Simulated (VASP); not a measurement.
# GdVH3 (Pm-3m) in VASP: further runs

GdVH3 is run at these levels: PBE; tasks: single point, relaxation of cell and atoms.

Program: VASP 6.6.1. These are calculated values, not measurements. Logs are shortened: lines on timing, memory, paths and dates and some standing lists are left out, and cuts for length are marked.

### 1 The cell of the first run

It takes space group Pm-3m (No. 221, cubic). Conventional cell: a = 3.660 Å, b = 3.660 Å, c = 3.660 Å, α = 90.00°, β = 90.00°, γ = 90.00°. V (site symmetry m-3m) has 6 H at 1.83 Å within 2.4 Å. H (site symmetry 4/mmm) has 2 V at 1.83 Å within 2.4 Å. Gd (site symmetry m-3m) has 12 H at 2.59 Å and 8 V at 3.17 Å within 3.4 Å.

### 2 Single point, PBE, collinear spin, ferrimagnetic start

INCAR

```
PREC = Accurate
ENCUT = 520
EDIFF = 1E-6
ISMEAR = 1
SIGMA = 0.0479
LREAL = False
LASPH = True
NELM = 150
ALGO = Normal
ISIF = 2
LWAVE = False
LCHARG = False
ISPIN = 2
MAGMOM = 0.4 0 0 0 -6.9
LORBIT = 11
LMAXMIX = 6
GGA = PE
NBANDS = 29
```

KPOINTS

```
Automatic mesh
0
Gamma
  5 5 5
```

POSCAR

```
GdVH3
1.0
    3.6600661076      0.0000000000      0.0000000000
    0.0000000000      3.6600661076      0.0000000000
    0.0000000000      0.0000000000      3.6600661076
V H Gd
1 3 1
Direct
    0.0000000000      0.0000000000      0.0000000000
    0.5000000000      0.0000000000      0.0000000000
    0.0000000000      0.5000000000      0.0000000000
    0.0000000000      0.0000000000      0.5000000000
    0.5000000000      0.5000000000      0.5000000000
```

Potentials or basis: VASP PAW PBE potentials, release 64 (V_sv, H, Gd).

Launch:

```
> cat potpaw_PBE.64/V_sv/POTCAR potpaw_PBE.64/H/POTCAR potpaw_PBE.64/Gd/POTCAR > POTCAR
> mpirun -np 1 vasp_std > vasp.out
```

OUTCAR:

```text
PREC = Accurate
   ENCUT = 520
   EDIFF = 1E-6
   ISMEAR = 1
   LREAL = False
   LASPH = True
   NELM = 150
   ISIF = 2
   ISPIN = 2
   LORBIT = 11
   GGA = PE

 ion  position               nearest neighbor table
   1  0.000  0.000  0.000-   2 1.83   3 1.83   4 1.83   4 1.83   3 1.83   2 1.83   5 3.17   5 3.17
                             5 3.17   5 3.17   5 3.17   5 3.17   5 3.17   5 3.17
   2  0.500  0.000  0.000-   1 1.83   1 1.83
   3  0.000  0.500  0.000-   1 1.83   1 1.83
   4  0.000  0.000  0.500-   1 1.83   1 1.83
   5  0.500  0.500  0.500-   1 3.17   1 3.17   1 3.17   1 3.17   1 3.17   1 3.17   1 3.17   1 3.17

  LATTYP: Found a simple cubic cell.
 ALAT       =     3.6600661076

  Lattice vectors:

 A1 = (   3.6600661076,   0.0000000000,   0.0000000000)
 A2 = (   0.0000000000,   3.6600661076,   0.0000000000)
 A3 = (   0.0000000000,   0.0000000000,   3.6600661076)

Analysis of symmetry for initial positions (statically):
=====================================================================
 Subroutine PRICEL returns:
 Original cell was already a primitive cell.

 Routine SETGRP: Setting up the symmetry group for a
 simple cubic supercell.

 Subroutine GETGRP returns: Found 48 space group operations
 (whereof 48 operations were pure point group operations)
 out of a pool of 48 trial point group operations.

The static configuration has the point symmetry O_h .

Analysis of symmetry for dynamics (positions and initial velocities):
=====================================================================
 Subroutine PRICEL returns:
 Original cell was already a primitive cell.

 Routine SETGRP: Setting up the symmetry group for a
 simple cubic supercell.

 Subroutine GETGRP returns: Found 48 space group operations
 (whereof 48 operations were pure point group operations)
 out of a pool of 48 trial point group operations.

The dynamic configuration has the point symmetry O_h .

Analysis of structural, dynamic, and magnetic symmetry:
=====================================================================
 Subroutine PRICEL returns:
 Original cell was already a primitive cell.

 Routine SETGRP: Setting up the symmetry group for a
 simple cubic supercell.

 Subroutine GETGRP returns: Found 48 space group operations
 (whereof 48 operations were pure point group operations)
 out of a pool of 48 trial point group operations.

The overall configuration has the point symmetry O_h .

 Subroutine INISYM returns: Found 48 space group operations
 (whereof 48 operations are pure point group operations),
 and found     1 'primitive' translations

----------------------------------------------------------------------------------------

                                     Primitive cell

  volume of cell :      49.0306

  direct lattice vectors                    reciprocal lattice vectors
     3.660066108  0.000000000  0.000000000     0.273219109  0.000000000  0.000000000
     0.000000000  3.660066108  0.000000000     0.000000000  0.273219109  0.000000000
     0.000000000  0.000000000  3.660066108     0.000000000  0.000000000  0.273219109

  length of vectors
     3.660066108  3.660066108  3.660066108     0.273219109  0.273219109  0.273219109

  position of ions in fractional coordinates (direct lattice)
     0.000000000  0.000000000  0.000000000
     0.500000000  0.000000000  0.000000000
     0.000000000  0.500000000  0.000000000
     0.000000000  0.000000000  0.500000000
     0.500000000  0.500000000  0.500000000

  ion indices of the primitive-cell ions
   primitive index   ion index
                 1           1
                 2           2
                 3           3
                 4           4
                 5           5

----------------------------------------------------------------------------------------

 KPOINTS: Automatic mesh

Automatic generation of k-mesh.
 Grid dimensions read from file:
[... 25 lines left out ...]
  0.200000  0.200000  0.000000     12.000000
  0.400000  0.200000  0.000000     24.000000
  0.400000  0.400000  0.000000     12.000000
  0.200000  0.200000  0.200000      8.000000
  0.400000  0.200000  0.200000     24.000000
  0.400000  0.400000  0.200000     24.000000
  0.400000  0.400000  0.400000      8.000000
   k-points           NKPTS =     10   k-points in BZ     NKDIM =     10   number of bands    NBANDS=     29
   number of dos      NEDOS =    301   number of ions     NIONS =      5
   total plane-waves  NPLWV =  21952
   dimension x,y,z NGX =    28 NGY =   28 NGZ =   28
   dimension x,y,z NGXF=    56 NGYF=   56 NGZF=   56
   ions per type =               1   3   1
   NGX,Y,Z   is equivalent  to a cutoff of  12.72, 12.72, 12.72 a.u.
   NGXF,Y,Z  is equivalent  to a cutoff of  25.44, 25.44, 25.44 a.u.
 SYSTEM =  unknown system
   PREC   = accura    normal or accurate (medium, high low for compatibility)
   ISTART =      0    job   : 0-new  1-cont  2-samecut
   ICHARG =      2    charge: 1-file 2-atom 10-const
   ISPIN  =      2    spin polarized calculation?
   LNONCOLLINEAR =      F non collinear calculations
   LSORBIT =      F    spin-orbit coupling
   LASPH  =      T    aspherical Exc in radial PAW
   ENCUT  =  520.0 eV  38.22 Ry    6.18 a.u.   6.81  6.81  6.81*2*pi/ulx,y,z
   NELM   =    150;   NELMIN=  2; NELMDL= -5     # of ELM steps
   EDIFF  = 0.1E-05   stopping-criterion for ELM
   LREAL  =      F    real-space projection
   EDIFFG = 0.1E-04   stopping-criterion for IOM
   NSW    =      0    number of steps for IOM
   IBRION =     -1    ionic relax: 0-MD 1-quasi-New 2-CG
   NFREE  =      0    steps in history (QN), initial steepest desc. (CG)
   ISIF   =      2    stress and relaxation
   ISYM   =      2    0-nonsym 1-usesym 2-fastsym
   POTIM  = 0.5000    time-step for ionic-motion
   TEBEG  =    0.0;   TEEND  =   0.0 temperature during run
   PSTRESS=    0.0 pullay stress
   NELECT =      34.0000    total number of electrons
   NUPDOWN=      -1.0000    fix difference up-down
   EMIN   =  10.00;   EMAX   =-10.00  energy-range for DOS
   EFERMI =   0.00;   METHOD = LEGACY
   ISMEAR =     1;   SIGMA  =   0.05  broadening in eV -4-tet -1-fermi 0-gaus
   EFERMI_NEDOS =   21; number of points for ismear=-14 and -15
   IALGO  =     38    algorithm
   IMIX   =      4    mixing-type and parameters
     AMIX     =   0.40;   BMIX     =  1.00
     AMIX_MAG =   1.60;   BMIX_MAG =  1.00
  volume/ion in A,a.u.               =       9.81        66.17
  Fermi-wavevector in a.u.,A,eV,Ry     =   1.449035  2.738279 28.568186  2.099702
  Thomas-Fermi vector in A             =   2.566808
   LORBIT       =     11    0 simple, 1 ext, 2 COOP (PROOUT), +10 PAW based schemes
   GGA     = PE    functional components
   LHFCALC =     F    Hartree Fock is set to
   AEXX    =    0.0000 exact exchange contribution
   IVDW    =     0    specifies the selected vdW correction
   LEPSILON=     F    determine dielectric tensor
   LRPA    =     F    only Hartree local field effects (RPA)
 spin polarized calculation
 Methfessel and Paxton  Order N= 1 SIGMA  =   0.05
  energy-cutoff  :      520.00
  volume of cell :       49.03
 maximum number of plane-waves:      1357
 NGX is ok and might be reduce to    28
   NGX = 13   NGY = 13   NGZ = 13

 number of electron      34.0000020 magnetization      -6.6285001

 Free energy of the ion-electron system (eV)
  ---------------------------------------------------
  ext. energy  EPLUGINS =         0.00000000
  ---------------------------------------------------
  free energy    TOTEN  =       -32.33926335 eV

  energy without entropy =      -32.33925534  energy(sigma->0) =      -32.33926068

 E-fermi :   5.5049     XC(G=0): -11.4273

 val. band max:        5.4998811907   @ k =   0.4000   0.0000   0.0000
 cond. band min:       5.5777897995   @ k =   0.2000   0.0000   0.0000
 fundamental gap:      0.0779086088
 Fermi energy:         5.5049426921

 spin component 1

 k-point     1 :       0.0000    0.0000    0.0000
  band No.  band energies     occupation
      1     -58.4301      1.00000
      2     -36.1796      1.00000
      3     -32.3268      1.00000
      4     -32.3268      1.00000
      5     -32.3268      1.00000
      6     -14.3593      1.00000
[... 309 lines left out ...]
     28      12.5925      0.00000
     29      12.5925      0.00000
 Fermi energy:         5.5049426921

 spin component 2

 k-point     1 :       0.0000    0.0000    0.0000
  band No.  band energies     occupation
      1     -57.9410      1.00000
      2     -39.3231      1.00000
      3     -31.8429      1.00000
      4     -31.8429      1.00000
      5     -31.8429      1.00000
      6     -16.6106      1.00000
[... 309 lines left out ...]
     28      11.6931      0.00000
     29      11.6932      0.00000

------------------------ aborting loop because EDIFF is reached ----------------------------------------

  FORCE on cell =-STRESS in cart. coord.  units (eV):
  Direction    XX          YY          ZZ          XY          YZ          ZX
  --------------------------------------------------------------------------------------
  -------------------------------------------------------------------------------------
  Total       -0.0116894     -0.0116894     -0.0116894      0.0000000      0.0000000      0.0000000
  in kB       -0.3819760     -0.3819760     -0.3819760      0.0000000      0.0000000      0.0000000
  external PRESSURE =      -0.3819760 kB  Pullay stress =       0.0000000 kB

 VOLUME and BASIS-vectors are now :
 -----------------------------------------------------------------------------
  energy-cutoff  :      520.00
  volume of cell :       49.03
      direct lattice vectors                 reciprocal lattice vectors
     3.660066108  0.000000000  0.000000000     0.273219109  0.000000000  0.000000000
     0.000000000  3.660066108  0.000000000     0.000000000  0.273219109  0.000000000
     0.000000000  0.000000000  3.660066108     0.000000000  0.000000000  0.273219109

 POSITION                                       TOTAL-FORCE (eV/Angst)
 -----------------------------------------------------------------------------------
      0.00000      0.00000      0.00000         0.000000      0.000000      0.000000
      1.83003      0.00000      0.00000         0.000000      0.000000      0.000000
      0.00000      1.83003      0.00000         0.000000      0.000000      0.000000
      0.00000      0.00000      1.83003         0.000000      0.000000      0.000000
      1.83003      1.83003      1.83003         0.000000      0.000000      0.000000
 -----------------------------------------------------------------------------------
    total drift:                                0.000000      0.000000      0.000000

  FREE ENERGIE OF THE ION-ELECTRON SYSTEM (eV)
  ---------------------------------------------------
  free  energy   TOTEN  =       -32.3392633526 eV

  energy  without entropy=      -32.3392553365  energy(sigma->0) =      -32.33926068

 total charge

# of ion       s       p       d       f       tot
--------------------------------------------------
    1        2.212   6.167   3.267   0.000  11.646
    2        0.545   0.016   0.000   0.000   0.561
    3        0.545   0.016   0.000   0.000   0.561
    4        0.545   0.016   0.000   0.000   0.561
    5        2.035   5.620   0.565   7.019  15.238
--------------------------------------------------
tot          5.883  11.834   3.831   7.019  28.568

 magnetization (x)

# of ion       s       p       d       f       tot
--------------------------------------------------
    1        0.005   0.000   0.511   0.000   0.516
    2        0.004  -0.001   0.000   0.000   0.004
    3        0.004  -0.001   0.000   0.000   0.004
    4        0.004  -0.001   0.000   0.000   0.004
    5        0.002   0.077  -0.135  -6.774  -6.830
--------------------------------------------------
tot          0.020   0.076   0.376  -6.774  -6.302
```

Wall time 67 s (1 thread of Intel Xeon Platinum 8259CL at 2.50GHz (Skylake/Cascade Lake), shared host); peak memory 0.19 GiB.

Results:

| Quantity | Value |
| --- | --- |
| Free energy | -32.3393 eV |
| Pressure | 0.0 GPa |
| Net moment | -6.63 μB per cell |
| Site moments | V +0.52; H +0.00; Gd -6.83 μB |
| Valence electrons inside the program's atomic spheres | V 11.65; H 0.56; Gd 15.24 |

Levels at points of the mesh, in eV from the Fermi level:
Spin up:
| k point | band 12 | band 13 | band 14 | band 15 | band 16 | band 17 |
| --- | --- | --- | --- | --- | --- | --- |
| (0.00, 0.00, 0.00) | 0.26 | 0.26 | 0.26 | 0.91 | 0.91 | 0.91 |
Spin down:
| k point | band 16 | band 17 | band 18 | band 19 | band 20 | band 21 | band 22 | band 23 | band 24 | band 25 |
| --- | --- | --- | --- | --- | --- | --- | --- | --- | --- | --- |
| (0.00, 0.00, 0.00) | -4.32 | -4.32 | -4.29 | 0.64 | 0.64 | 0.64 | 1.94 | 1.94 | 5.02 | 5.02 |

Caveat: spin-orbit coupling is left out, which moves the levels of the heavy elements; without U or exact exchange the f levels are misplaced, which can close gaps and shift moments and volumes. The state reached can hang on the start; a lower one may exist.

### 3 Relaxation of cell and atoms, PBE, collinear spin, ferrimagnetic start

INCAR

```
SYSTEM = GdVH3
ALGO = Normal ; EDIFF = 1E-7
EDIFFG = -0.01 ; ENCUT = 600
GGA = PE ; IBRION = 2
ISIF = 3 ; ISMEAR = 1
ISPIN = 2 ; LASPH = .True.
LCHARG = .False. ; LMAXMIX = 6
LORBIT = 11 ; LREAL = .False.
LWAVE = .False. ; MAGMOM = 0.4 0 0 0 -6.9
NELM = 150 ; NSW = 60
PREC = Accurate ; SIGMA = 0.0479
```

KPOINTS

```
k-points
0
Gamma
  5 5 5
  0 0 0
```

Changes to POSCAR since step 2:

```diff
@@ -2,5 +2,5 @@
 1.0
-    3.6600661076      0.0000000000      0.0000000000
-    0.0000000000      3.6600661076      0.0000000000
-    0.0000000000      0.0000000000      3.6600661076
+    3.6615011500      0.0000000000      0.0000000000
+    0.0000000000      3.6615011500      0.0000000000
+    0.0000000000      0.0000000000      3.6615011500
 V H Gd
```

Potentials or basis: VASP PAW PBE potentials, release 64 (V_sv, H, Gd).

Launch:

```
> cat potpaw_PBE.64/V_sv/POTCAR potpaw_PBE.64/H/POTCAR potpaw_PBE.64/Gd/POTCAR > POTCAR
> mpirun -np 1 vasp_std > vasp.out
```

It took 82 s on 1 thread of Intel Xeon Platinum 8259CL at 2.50GHz (Skylake/Cascade Lake), shared host; peak memory 0.21 GiB.

The run converged. Its results:

| Quantity | Value |
| --- | --- |
| Free energy | -32.3432 eV |
| Pressure after relaxing | -0.1 GPa |
| Net moment | -6.63 μB per cell |
| Site moments | V +0.52; H +0.00; Gd -6.83 μB |
| Valence electrons inside the program's atomic spheres | V 11.64; H 0.56; Gd 15.24 |

Final structure:
```
CELL_PARAMETERS angstrom
3.66150 0.00000 0.00000
0.00000 3.66150 0.00000
0.00000 0.00000 3.66150
ATOMIC_POSITIONS crystal
V 0.00000 0.00000 0.00000
H 0.50000 0.00000 0.00000
H 0.00000 0.50000 0.00000
H 0.00000 0.00000 0.50000
Gd 0.50000 0.50000 0.50000
```

Levels at points of the mesh, in eV from the Fermi level:
Spin up:
| k point | band 12 | band 13 | band 14 | band 15 | band 16 | band 17 |
| --- | --- | --- | --- | --- | --- | --- |
| (0.00, 0.00, 0.00) | 0.26 | 0.26 | 0.26 | 0.91 | 0.91 | 0.91 |
Spin down:
| k point | band 17 | band 18 | band 19 | band 20 | band 21 | band 22 | band 23 | band 24 |
| --- | --- | --- | --- | --- | --- | --- | --- | --- |
| (0.00, 0.00, 0.00) | -4.33 | -4.30 | 0.64 | 0.64 | 0.64 | 1.94 | 1.94 | 5.01 |

Caveat: the relaxation stopped at its first step, so nothing moved; spin-orbit coupling is left out, which moves the levels of the heavy elements; without U or exact exchange the f levels are misplaced, which can close gaps and shift moments and volumes.

(Continued in part 2 of 2.)
